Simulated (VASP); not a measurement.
# BaTe in VASP: further runs, part 2 of 3

VASP 6.6.1. Earlier steps stand in the parts before.

### Step 3. Electric field gradients, PBE

The input, INCAR:

```
ALGO     = Normal         # electronic algorithm
EDIFF    = 1E-8           # SCF threshold, eV
ENCUT    = 520            # plane-wave cutoff, eV
GGA      = PE             # functional
ISIF     = 2              # what is computed and relaxed
ISMEAR   = -1             # smearing method
LASPH    = True           # aspherical terms in the spheres
LCHARG   = False          # write CHGCAR
LEFG     = True         
LREAL    = False          # projectors in reciprocal space
LWAVE    = False          # write WAVECAR
NBANDS   = 15             # bands
NELM     = 100            # most SCF steps
PREC     = Accurate       # precision mode
SIGMA    = 0.05           # smearing width, eV
```

The input, KPOINTS:

```
k-points
0
Gamma
  5 5 5
```

The input, POSCAR:

```
BaTe
1.0
    0.0000000000      3.4100000000      3.4100000000
    3.4100000000      0.0000000000      3.4100000000
    3.4100000000      3.4100000000      0.0000000000
Ba Te
1 1
Direct
    0.0000000000      0.0000000000      0.0000000000
    0.5000000000      0.5000000000      0.5000000000
```

Potentials or basis: VASP PAW PBE potentials, release 64 (Ba_sv, Te).

Run with:

```bash
> cat potpaw_PBE.64/Ba_sv/POTCAR potpaw_PBE.64/Te/POTCAR > POTCAR
> mpirun -np 1 vasp_std > vasp.out
```

OUTCAR:

```text
EDIFF = 1E-8
   ENCUT = 520
   GGA = PE
   ISIF = 2
   ISMEAR = -1
   LASPH = True
   LREAL = False
   NELM = 100
   PREC = Accurate

 ion  position               nearest neighbor table
   1  0.000  0.000  0.000-   2 3.41   2 3.41   2 3.41   2 3.41   2 3.41   2 3.41
   2  0.500  0.500  0.500-   1 3.41   1 3.41   1 3.41   1 3.41   1 3.41   1 3.41

  LATTYP: Found a face centered cubic cell.
 ALAT       =     6.8200000000

  Lattice vectors:

 A1 = (   0.0000000000,   3.4100000000,   3.4100000000)
 A2 = (   3.4100000000,   0.0000000000,   3.4100000000)
 A3 = (   3.4100000000,   3.4100000000,   0.0000000000)

Analysis of symmetry for initial positions (statically):
=====================================================================
 Subroutine PRICEL returns:
 Original cell was already a primitive cell.

 Routine SETGRP: Setting up the symmetry group for a
 face centered cubic supercell.

 Subroutine GETGRP returns: Found 48 space group operations
 (whereof 48 operations were pure point group operations)
 out of a pool of 48 trial point group operations.

The static configuration has the point symmetry O_h .

Analysis of symmetry for dynamics (positions and initial velocities):
=====================================================================
 Subroutine PRICEL returns:
 Original cell was already a primitive cell.

 Routine SETGRP: Setting up the symmetry group for a
 face centered cubic supercell.

 Subroutine GETGRP returns: Found 48 space group operations
 (whereof 48 operations were pure point group operations)
 out of a pool of 48 trial point group operations.

The dynamic configuration has the point symmetry O_h .

 Subroutine INISYM returns: Found 48 space group operations
 (whereof 48 operations are pure point group operations),
 and found     1 'primitive' translations

----------------------------------------------------------------------------------------

                                     Primitive cell

  volume of cell :      79.3036

  direct lattice vectors                    reciprocal lattice vectors
     0.000000000  3.410000000  3.410000000    -0.146627566  0.146627566  0.146627566
     3.410000000  0.000000000  3.410000000     0.146627566 -0.146627566  0.146627566
     3.410000000  3.410000000  0.000000000     0.146627566  0.146627566 -0.146627566

  length of vectors
     4.822468248  4.822468248  4.822468248     0.253966394  0.253966394  0.253966394

  position of ions in fractional coordinates (direct lattice)
     0.000000000  0.000000000  0.000000000
     0.500000000  0.500000000  0.500000000

  ion indices of the primitive-cell ions
   primitive index   ion index
                 1           1
                 2           2

----------------------------------------------------------------------------------------

 KPOINTS: k-points

Automatic generation of k-mesh.
[... 67 lines left out ...]
   EFERMI_NEDOS =   21; number of points for ismear=-14 and -15
   IALGO  =     38    algorithm
   IMIX   =      4    mixing-type and parameters
     AMIX     =   0.40;   BMIX     =  1.00
     AMIX_MAG =   1.60;   BMIX_MAG =  1.00
  volume/ion in A,a.u.               =      39.65       267.58
  Fermi-wavevector in a.u.,A,eV,Ry     =   0.960175  1.814468 12.543704  0.921936
  Thomas-Fermi vector in A             =   2.089436
   LORBIT       =      0    0 simple, 1 ext, 2 COOP (PROOUT), +10 PAW based schemes
   GGA     = PE    functional components
   LHFCALC =     F    Hartree Fock is set to
   AEXX    =    0.0000 exact exchange contribution
   IVDW    =     0    specifies the selected vdW correction
   LEPSILON=     F    determine dielectric tensor
   LRPA    =     F    only Hartree local field effects (RPA)
 non-spin polarized calculation
  energy-cutoff  :      520.00
  volume of cell :       79.30
 maximum number of plane-waves:      2148
   NGX = 17   NGY = 17   NGZ = 17

 number of electron      16.0000000 magnetization

 Free energy of the ion-electron system (eV)
  ---------------------------------------------------
  ext. energy  EPLUGINS =         0.00000000
  ---------------------------------------------------
  free energy    TOTEN  =        -8.50979816 eV

  energy without entropy =       -8.50979809  energy(sigma->0) =       -8.50979813

 E-fermi :   3.4955     XC(G=0):  -8.5632

 val. band max:        2.7988696391   @ k =   0.0000   0.0000   0.0000
 cond. band min:       4.2257532976   @ k =   0.4000   0.4000   0.0000
 fundamental gap:      1.4268836586
 Fermi energy:         3.4954925946

 k-point     1 :       0.0000    0.0000    0.0000
  band No.  band energies     occupation
      1     -24.0350      2.00000
      2      -9.2078      2.00000
      3      -9.2078      2.00000
      4      -9.2078      2.00000
      5      -6.9272      2.00000
      6       2.7989      2.00000
      7       2.7989      2.00000
      8       2.7989      2.00000
      9       5.6588      0.00000
     10       5.6588      0.00000
     11       5.6588      0.00000
     12       6.0255      0.00000
     13       6.3624      0.00000
     14       6.3624      0.00000
[... 149 lines left out ...]
      2      -9.5547      2.00000
      3      -9.3704      2.00000
      4      -9.3139      2.00000
      5      -6.3536      2.00000
      6       1.1907      2.00000
      7       1.7091      2.00000
      8       1.9270      2.00000
      9       5.7550      0.00000
     10       7.1206      0.00000
     11       7.7272      0.00000
     12       8.5414      0.00000
     13       8.8908      0.00000
     14      10.1199      0.00000
     15      11.2412      0.00000

------------------------ aborting loop because EDIFF is reached ----------------------------------------

  FORCE on cell =-STRESS in cart. coord.  units (eV):
  Direction    XX          YY          ZZ          XY          YZ          ZX
  --------------------------------------------------------------------------------------
  -------------------------------------------------------------------------------------
  Total        2.1152343      2.1152343      2.1152343      0.0000000      0.0000000     -0.0000000
  in kB       42.7342349     42.7342349     42.7342349      0.0000000      0.0000000     -0.0000000
  external PRESSURE =      42.7342349 kB  Pullay stress =       0.0000000 kB

 VOLUME and BASIS-vectors are now :
 -----------------------------------------------------------------------------
  energy-cutoff  :      520.00
  volume of cell :       79.30
      direct lattice vectors                 reciprocal lattice vectors
     0.000000000  3.410000000  3.410000000    -0.146627566  0.146627566  0.146627566
     3.410000000  0.000000000  3.410000000     0.146627566 -0.146627566  0.146627566
     3.410000000  3.410000000  0.000000000     0.146627566  0.146627566 -0.146627566

 POSITION                                       TOTAL-FORCE (eV/Angst)
 -----------------------------------------------------------------------------------
      0.00000      0.00000      0.00000        -0.000000      0.000000     -0.000000
      3.41000      3.41000      3.41000         0.000000     -0.000000      0.000000
 -----------------------------------------------------------------------------------
    total drift:                                0.000000      0.000000      0.000000

  FREE ENERGIE OF THE ION-ELECTRON SYSTEM (eV)
  ---------------------------------------------------
  free  energy   TOTEN  =        -8.5097981585 eV

  energy  without entropy=       -8.5097980918  energy(sigma->0) =       -8.50979813

 Electric field gradients (V/A^2)
---------------------------------------------------------------------
 ion       V_xx      V_yy      V_zz      V_xy      V_xz      V_yz
---------------------------------------------------------------------
   1      -0.000     0.000     0.000    -0.000    -0.000    -0.000
   2      -0.000    -0.000     0.000     0.000     0.000     0.000
---------------------------------------------------------------------

 Electric field gradients after diagonalization (V/A^2)
 (convention: |V_zz| > |V_xx| > |V_yy|)
----------------------------------------------------------------------
 ion       V_xx      V_yy      V_zz     asymmetry (V_yy - V_xx)/ V_zz
----------------------------------------------------------------------
   1       0.000     0.000    -0.000       0.000
   2      -0.000    -0.000     0.000       0.000
----------------------------------------------------------------------

           NMR quadrupolar parameters

 Cq : quadrupolar parameter    Cq=e*Q*V_zz/h
 eta: asymmetry parameters     (V_yy - V_xx)/ V_zz
 Q  : nuclear electric quadrupole moment in mb (millibarn)
----------------------------------------------------------------------
 ion       Cq(MHz)       eta       Q (mb)
----------------------------------------------------------------------
   1      -0.000       0.000       1.000
   2       0.000       0.000       1.000
----------------------------------------------------------------------
```

Run time: 8.8 s. Hardware: 1 thread of AMD EPYC 9R45 (Zen 5), shared host; peak memory 0.17 GiB.

Results:

* Free energy: -8.5098 eV
* Pressure: 4.3 GPa
* Band gap on the k mesh: 1.43 eV (least direct gap 1.81 eV)
* Largest electric field gradient by atom: under 0.05 V/Å² on every atom

Caveat: the cell stands under pressure; spin-orbit coupling is left out, which moves the levels of the heavy elements; an odd mesh through Γ misses points on the zone boundary, where band edges can lie.

### Step 4. Electric field gradients, PBE

The input, INCAR:

```
ALGO = Normal ; EDIFF = 1E-8
ENCUT = 520 ; GGA = PE
ISIF = 2 ; ISMEAR = -1
LASPH = True ; LCHARG = False
LEFG = True ; LREAL = False
LWAVE = False ; NBANDS = 15
NELM = 80 ; PREC = Accurate
SIGMA = 0.05
```

The input, KPOINTS:

```
k-points
0
Gamma
  8 8 8
```

POSCAR is that of step 3.

Potentials or basis: VASP PAW PBE potentials, release 64 (Ba_sv, Te).

Run with:

```bash
> cat potpaw_PBE.64/Ba_sv/POTCAR potpaw_PBE.64/Te/POTCAR > POTCAR
> mpirun -np 1 vasp_std > vasp.out
```

OUTCAR:

```text
EDIFF = 1E-8
   ENCUT = 520
   GGA = PE
   ISIF = 2
   ISMEAR = -1
   LASPH = True
   LREAL = False
   NELM = 80
   PREC = Accurate

 ion  position               nearest neighbor table
   1  0.000  0.000  0.000-   2 3.41   2 3.41   2 3.41   2 3.41   2 3.41   2 3.41
   2  0.500  0.500  0.500-   1 3.41   1 3.41   1 3.41   1 3.41   1 3.41   1 3.41

  LATTYP: Found a face centered cubic cell.
 ALAT       =     6.8200000000

  Lattice vectors:

 A1 = (   0.0000000000,   3.4100000000,   3.4100000000)
 A2 = (   3.4100000000,   0.0000000000,   3.4100000000)
 A3 = (   3.4100000000,   3.4100000000,   0.0000000000)

Analysis of symmetry for initial positions (statically):
[... 641 lines left out ...]
  free  energy   TOTEN  =        -8.5128337664 eV

  energy  without entropy=       -8.5128337322  energy(sigma->0) =       -8.51283375

 Electric field gradients (V/A^2)
---------------------------------------------------------------------
 ion       V_xx      V_yy      V_zz      V_xy      V_xz      V_yz
---------------------------------------------------------------------
   1       0.000    -0.000    -0.000    -0.000    -0.000    -0.000
   2      -0.000    -0.000    -0.000     0.000     0.000     0.000
---------------------------------------------------------------------

 Electric field gradients after diagonalization (V/A^2)
 (convention: |V_zz| > |V_xx| > |V_yy|)
----------------------------------------------------------------------
 ion       V_xx      V_yy      V_zz     asymmetry (V_yy - V_xx)/ V_zz
----------------------------------------------------------------------
   1       0.000     0.000    -0.000       0.000
   2      -0.000    -0.000     0.000       0.000
----------------------------------------------------------------------

           NMR quadrupolar parameters

 Cq : quadrupolar parameter    Cq=e*Q*V_zz/h
 eta: asymmetry parameters     (V_yy - V_xx)/ V_zz
 Q  : nuclear electric quadrupole moment in mb (millibarn)
----------------------------------------------------------------------
 ion       Cq(MHz)       eta       Q (mb)
----------------------------------------------------------------------
   1      -0.000       0.000       1.000
   2       0.000       0.000       1.000
----------------------------------------------------------------------
```

OSZICAR:

```text
N       E                     dE             d eps       ncg     rms          rms(c)
DAV:   1     0.833468059152E+02    0.83347E+02   -0.64479E+03   870   0.903E+02
DAV:   2    -0.370422305965E+01   -0.87051E+02   -0.79315E+02  1174   0.155E+02
DAV:   3    -0.847655393100E+01   -0.47723E+01   -0.47412E+01  1162   0.395E+01
DAV:   4    -0.859810727185E+01   -0.12155E+00   -0.12152E+00  1142   0.633E+00
DAV:   5    -0.860051642761E+01   -0.24092E-02   -0.24091E-02  1193   0.732E-01    0.418E+00
DAV:   6    -0.850668514608E+01    0.93831E-01   -0.10500E-01  1010   0.169E+00    0.274E+00
DAV:   7    -0.850809077059E+01   -0.14056E-02   -0.98514E-02  1087   0.182E+00    0.793E-01
DAV:   8    -0.851224409700E+01   -0.41533E-02   -0.11823E-02   989   0.722E-01    0.206E-01
DAV:   9    -0.851263883475E+01   -0.39474E-03   -0.54451E-04  1171   0.167E-01    0.548E-02
DAV:  10    -0.851281108227E+01   -0.17225E-03   -0.16946E-04  1031   0.914E-02    0.182E-02
DAV:  11    -0.851283525674E+01   -0.24174E-04   -0.50285E-05  1115   0.418E-02    0.193E-02
DAV:  12    -0.851283332713E+01    0.19296E-05   -0.81873E-06  1080   0.177E-02    0.806E-03
DAV:  13    -0.851283358507E+01   -0.25794E-06   -0.42293E-07  1038   0.410E-03    0.224E-03
DAV:  14    -0.851283362852E+01   -0.43450E-07   -0.17906E-08  1128   0.796E-04    0.185E-03
DAV:  15    -0.851283379437E+01   -0.16584E-06   -0.18891E-08  1024   0.729E-04    0.429E-04
DAV:  16    -0.851283378116E+01    0.13203E-07   -0.15535E-09   596   0.236E-04    0.265E-04
DAV:  17    -0.851283376897E+01    0.12193E-07   -0.20281E-10   596   0.972E-05    0.901E-05
DAV:  18    -0.851283376639E+01    0.25814E-08   -0.24084E-10   575   0.771E-05
   1 F= -.85128338E+01 E0= -.85128337E+01  d E =-.342118E-07
```

stdout:

```text
POSCAR found type information on POSCAR BaTe
 POSCAR found :  2 types and       2 ions
 scaLAPACK will be used
 LDA part: xc-table for (Slater+PW92), standard interpolation
 POSCAR, INCAR and KPOINTS ok, starting setup
 FFT: planning ... GRIDC
 FFT: planning ... GRID_SOFT
 FFT: planning ... GRID
 WAVECAR not read
 entering main loop
ion   1

ion   2
```

Wall time 22 s (1 thread of AMD EPYC 9R45 (Zen 5), shared host); peak memory 0.19 GiB.

What came out:

```
Free energy                             : -8.5128 eV
Pressure                                : 4.2 GPa
Band gap on the k mesh                  : 1.33 eV (least direct gap 1.71 eV)
Largest electric field gradient by atom : under 0.05 V/Å² on every atom
```

Caveat: the cell stands under pressure; spin-orbit coupling is left out, which moves the levels of the heavy elements.

[end of part 2 of 3]
